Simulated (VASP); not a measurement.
# Bi2Se3 (R-3m) in VASP: notebook, part 2 of 2

VASP 6.6.1. The steps go on from the part before.

## 3. Single point, PBE+D3(BJ)

File INCAR:

```
PREC = Accurate ; ENCUT = 500
EDIFF = 1E-6 ; ISMEAR = 0
SIGMA = 0.01 ; LREAL = False
LASPH = True ; NELM = 120
ALGO = Normal ; ISIF = 2
LWAVE = False ; LCHARG = True
GGA = PE ; IVDW = 12
LELF = True ; LVHAR = True
NBANDS = 32 ; GGA_COMPAT = False
```

File KPOINTS:

```
Automatic mesh
0
Gamma
  3 3 3
```

File POSCAR:

```
Bi2Se3
1.0
    2.0715000000      1.1959810800      9.5453333300
   -2.0715000000      1.1959810800      9.5453333300
    0.0000000000     -2.3919621700      9.5453333300
Bi Se
2 3
Direct
    0.4008000007      0.4008000007      0.4007999990
    0.5992000010      0.5992000010      0.5991999985
    0.0000000000      0.0000000000      0.0000000000
    0.2117000004      0.2117000004      0.2116999995
    0.7883000014      0.7883000014      0.7882999981
```

Potentials or basis: VASP PAW PBE potentials, release 64 (Bi_d, Se).

The run is started by

```console
$ cat potpaw_PBE.64/Bi_d/POTCAR potpaw_PBE.64/Se/POTCAR > POTCAR
$ mpirun -np 1 vasp_std > vasp.out
```

OUTCAR:

```text
PREC = Accurate
   ENCUT = 500
   EDIFF = 1E-6
   ISMEAR = 0
   LREAL = False
   LASPH = True
   NELM = 120
   ISIF = 2
   GGA = PE
   IVDW = 12
 IVDW          = 12

 ion  position               nearest neighbor table
   1  0.401  0.401  0.401-   5 2.85   5 2.85   5 2.85   3 3.07   3 3.07   3 3.07
   2  0.599  0.599  0.599-   4 2.85   4 2.85   4 2.85   3 3.07   3 3.07   3 3.07
   3  0.000  0.000  0.000-   2 3.07   2 3.07   2 3.07   1 3.07   1 3.07   1 3.07
   4  0.212  0.212  0.212-   2 2.85   2 2.85   2 2.85
   5  0.788  0.788  0.788-   1 2.85   1 2.85   1 2.85

  LATTYP: Found a trigonal (rhomboedric) cell.
 ALAT       =     9.8404710952
 COS(alpha) =     0.9113725832

  Lattice vectors:

 A1 = (   2.0715000000,   1.1959810800,   9.5453333300)
 A2 = (  -2.0715000000,   1.1959810800,   9.5453333300)
 A3 = (   0.0000000000,  -2.3919621700,   9.5453333300)

Analysis of symmetry for initial positions (statically):
=====================================================================
 Subroutine PRICEL returns:
 Original cell was already a primitive cell.

 Routine SETGRP: Setting up the symmetry group for a
 trigonal (rhombohedral) supercell.

 Subroutine GETGRP returns: Found 12 space group operations
 (whereof 12 operations were pure point group operations)
 out of a pool of 12 trial point group operations.

The static configuration has the point symmetry D_3d.

Analysis of symmetry for dynamics (positions and initial velocities):
=====================================================================
 Subroutine PRICEL returns:
 Original cell was already a primitive cell.

 Routine SETGRP: Setting up the symmetry group for a
 trigonal (rhombohedral) supercell.

 Subroutine GETGRP returns: Found 12 space group operations
 (whereof 12 operations were pure point group operations)
 out of a pool of 12 trial point group operations.

The dynamic configuration has the point symmetry D_3d.

 Subroutine INISYM returns: Found 12 space group operations
 (whereof 12 operations are pure point group operations),
 and found     1 'primitive' translations

----------------------------------------------------------------------------------------

                                     Primitive cell

  volume of cell :     141.8899

  direct lattice vectors                    reciprocal lattice vectors
     2.071500000  1.195981080  9.545333330     0.241370987  0.139355604  0.034921078
    -2.071500000  1.195981080  9.545333330    -0.241370987  0.139355604  0.034921078
     0.000000000 -2.391962170  9.545333330     0.000000000 -0.278711209  0.034921078

  length of vectors
     9.840471095  9.840471095  9.840471097     0.280890405  0.280890405  0.280890405

  position of ions in fractional coordinates (direct lattice)
     0.400800001  0.400800001  0.400799999
     0.599200001  0.599200001  0.599199998
     0.000000000  0.000000000  0.000000000
     0.211700000  0.211700000  0.211699999
     0.788300001  0.788300001  0.788299998

  ion indices of the primitive-cell ions
   primitive index   ion index
                 1           1
                 2           2
                 3           3
[... 22 lines left out ...]
     0.000000000  0.000000000  0.000000000

 Subroutine IBZKPT returns following result:
 ===========================================

 Found      6 irreducible k-points:

 Following reciprocal coordinates:
            Coordinates               Weight
  0.000000  0.000000  0.000000      1.000000
  0.333333 -0.000000  0.000000      6.000000
  0.333333  0.333333  0.000000      6.000000
 -0.333333  0.333333  0.000000      6.000000
  0.333333  0.333333  0.333333      2.000000
 -0.333333  0.333333  0.333333      6.000000
   k-points           NKPTS =      6   k-points in BZ     NKDIM =      6   number of bands    NBANDS=     32
   number of dos      NEDOS =    301   number of ions     NIONS =      5
   total plane-waves  NPLWV = 373248
   dimension x,y,z NGX =    72 NGY =   72 NGZ =   72
   dimension x,y,z NGXF=   144 NGYF=  144 NGZF=  144
   ions per type =               2   3
   NGX,Y,Z   is equivalent  to a cutoff of  12.16, 12.16, 12.16 a.u.
   NGXF,Y,Z  is equivalent  to a cutoff of  24.33, 24.33, 24.33 a.u.
 SYSTEM =  unknown system
   PREC   = accura    normal or accurate (medium, high low for compatibility)
   ISTART =      0    job   : 0-new  1-cont  2-samecut
   ICHARG =      2    charge: 1-file 2-atom 10-const
   ISPIN  =      1    spin polarized calculation?
   LNONCOLLINEAR =      F non collinear calculations
   LSORBIT =      F    spin-orbit coupling
   LASPH  =      T    aspherical Exc in radial PAW
   ENCUT  =  500.0 eV  36.75 Ry    6.06 a.u.  17.94 17.94 17.94*2*pi/ulx,y,z
   NELM   =    120;   NELMIN=  2; NELMDL= -5     # of ELM steps
   EDIFF  = 0.1E-05   stopping-criterion for ELM
   LREAL  =      F    real-space projection
   EDIFFG = 0.1E-04   stopping-criterion for IOM
   NSW    =      0    number of steps for IOM
   IBRION =     -1    ionic relax: 0-MD 1-quasi-New 2-CG
   NFREE  =      0    steps in history (QN), initial steepest desc. (CG)
   ISIF   =      2    stress and relaxation
   ISYM   =      2    0-nonsym 1-usesym 2-fastsym
   POTIM  = 0.5000    time-step for ionic-motion
   TEBEG  =    0.0;   TEEND  =   0.0 temperature during run
   PSTRESS=    0.0 pullay stress
   NELECT =      48.0000    total number of electrons
   NUPDOWN=      -1.0000    fix difference up-down
   EMIN   =  10.00;   EMAX   =-10.00  energy-range for DOS
   EFERMI =   0.00;   METHOD = LEGACY
   ISMEAR =     0;   SIGMA  =   0.01  broadening in eV -4-tet -1-fermi 0-gaus
   EFERMI_NEDOS =   21; number of points for ismear=-14 and -15
   IALGO  =     38    algorithm
   IMIX   =      4    mixing-type and parameters
     AMIX     =   0.40;   BMIX     =  1.00
     AMIX_MAG =   1.60;   BMIX_MAG =  1.00
  volume/ion in A,a.u.               =      28.38       191.50
  Fermi-wavevector in a.u.,A,eV,Ry     =   1.140700  2.155610 17.703848  1.301196
  Thomas-Fermi vector in A             =   2.277401
   LORBIT       =      0    0 simple, 1 ext, 2 COOP (PROOUT), +10 PAW based schemes
   GGA     = PE    functional components
   LHFCALC =     F    Hartree Fock is set to
   AEXX    =    0.0000 exact exchange contribution
   IVDW    =    12    specifies the selected vdW correction
   LEPSILON=     F    determine dielectric tensor
   LRPA    =     F    only Hartree local field effects (RPA)
 non-spin polarized calculation
 Gauss-broadening in eV      SIGMA  =   0.01
  energy-cutoff  :      500.00
  volume of cell :      141.89
 maximum number of plane-waves:      3607
   NGX = 35   NGY = 35   NGZ = 35

 number of electron      48.0000004 magnetization

 Free energy of the ion-electron system (eV)
  ---------------------------------------------------
  ext. energy  EPLUGINS =         0.00000000
  ---------------------------------------------------
  free energy    TOTEN  =       -20.13652789 eV

  energy without entropy =      -20.13652789  energy(sigma->0) =      -20.13652789

 E-fermi :   4.9989     XC(G=0):  -9.4987

 val. band max:        4.9568119666   @ k =   0.0000   0.0000   0.0000
 cond. band min:       5.1918578245   @ k =   0.0000   0.0000   0.0000
 fundamental gap:      0.2350458579
 Fermi energy:         4.9988903621

 k-point     1 :       0.0000    0.0000    0.0000
  band No.  band energies     occupation
      1     -18.1592      2.00000
      2     -18.1592      2.00000
      3     -18.1576      2.00000
      4     -18.1576      2.00000
      5     -18.1473      2.00000
      6     -18.1448      2.00000
[... 199 lines left out ...]
     31       9.5921      0.00000
     32      11.0686      0.00000

------------------------ aborting loop because EDIFF is reached ----------------------------------------

 Edisp (eV)   -2.00207

 E8    (eV) :    -0.9059

  FORCE on cell =-STRESS in cart. coord.  units (eV):
  Direction    XX          YY          ZZ          XY          YZ          ZX
  --------------------------------------------------------------------------------------
  -------------------------------------------------------------------------------------
  Total       0.45433     0.45433    -0.51470     0.00000     0.00000     0.00000
  in kB       5.13015     5.13015    -5.81183     0.00000     0.00000     0.00000
  external pressure =        1.48 kB  Pullay stress =        0.00 kB

 VOLUME and BASIS-vectors are now :
 -----------------------------------------------------------------------------
  energy-cutoff  :      500.00
  volume of cell :      141.89
      direct lattice vectors                 reciprocal lattice vectors
     2.071500000  1.195981080  9.545333330     0.241370987  0.139355604  0.034921078
    -2.071500000  1.195981080  9.545333330    -0.241370987  0.139355604  0.034921078
     0.000000000 -2.391962170  9.545333330     0.000000000 -0.278711209  0.034921078

 POSITION                                       TOTAL-FORCE (eV/Angst)
 -----------------------------------------------------------------------------------
      0.00000      0.00000     11.47731         0.000000      0.000000     -0.113133
      0.00000     -0.00000     17.15869         0.000000     -0.000000      0.113133
      0.00000      0.00000      0.00000        -0.000000      0.000000     -0.000000
      0.00000      0.00000      6.06224         0.000000      0.000000     -0.065317
      0.00000      0.00000     22.57376         0.000000     -0.000000      0.065317
 -----------------------------------------------------------------------------------
    total drift:                                0.000000     -0.000014     -0.000013

  FREE ENERGIE OF THE ION-ELECTRON SYSTEM (eV)
  ---------------------------------------------------
  free  energy   TOTEN  =       -22.1385965086 eV

  energy  without entropy=      -22.1385965086  energy(sigma->0) =      -22.13859651
```

OSZICAR:

```text
N       E                     dE             d eps       ncg     rms          rms(c)
DAV:   1     0.457479969920E+03    0.45748E+03   -0.22333E+04   384   0.152E+03
DAV:   2     0.341024279500E+02   -0.42338E+03   -0.40766E+03   384   0.406E+02
DAV:   3    -0.187197073521E+02   -0.52822E+02   -0.50579E+02   512   0.149E+02
DAV:   4    -0.208455531415E+02   -0.21258E+01   -0.21178E+01   408   0.312E+01
DAV:   5    -0.209215529140E+02   -0.76000E-01   -0.75991E-01   560   0.626E+00    0.525E+00
DAV:   6    -0.201231941293E+02    0.79836E+00   -0.10342E+00   504   0.733E+00    0.330E+00
DAV:   7    -0.201285021904E+02   -0.53081E-02   -0.35635E-01   424   0.252E+00    0.175E+00
DAV:   8    -0.201355020719E+02   -0.69999E-02   -0.45795E-02   464   0.113E+00    0.556E-01
DAV:   9    -0.201362656720E+02   -0.76360E-03   -0.19600E-03   536   0.418E-01    0.121E-01
DAV:  10    -0.201364401424E+02   -0.17447E-03   -0.10732E-03   472   0.161E-01    0.555E-02
DAV:  11    -0.201364980356E+02   -0.57893E-04   -0.13557E-04   456   0.744E-02    0.287E-02
DAV:  12    -0.201365265950E+02   -0.28559E-04   -0.45578E-05   408   0.334E-02    0.501E-03
DAV:  13    -0.201365278997E+02   -0.13048E-05   -0.29062E-06   416   0.126E-02    0.363E-03
DAV:  14    -0.201365278888E+02    0.10959E-07   -0.63484E-07   288   0.516E-03
   1 F= -.22138597E+02 E0= -.22138597E+02  d E =-.427052E-11
```

It took 2.7 min on 1 thread of Intel Xeon 8481C, shared host; peak memory 0.67 GiB.

Results:

| Quantity | Value |
| --- | --- |
| Free energy | -22.1386 eV |
| Pressure | 0.1 GPa |
| Largest force | 0.113 eV/Å |
| Band gap on the k mesh | 0.24 eV |
| Dispersion energy per atom | -0.400 eV |

Forces in eV/Å, atoms in the order of the input:
```
Bi   0.000  0.000 -0.113
Bi   0.000  0.000  0.113
Se   0.000  0.000  0.000
Se   0.000  0.000 -0.065
Se   0.000  0.000  0.065
```

Levels at points of the mesh, in eV from the valence-band top:
```csv
k point,band 22,band 23,band 24,band 25,band 26,band 27
"(0.00, 0.00, 0.00)",-1.20,-1.20,0.00,0.24,1.41,1.41
```

Caveat: the k points lie up to 0.59 Å⁻¹ apart; three body term missing; spin-orbit coupling is left out, which moves the levels of the heavy elements. A k mesh can miss the band edges.
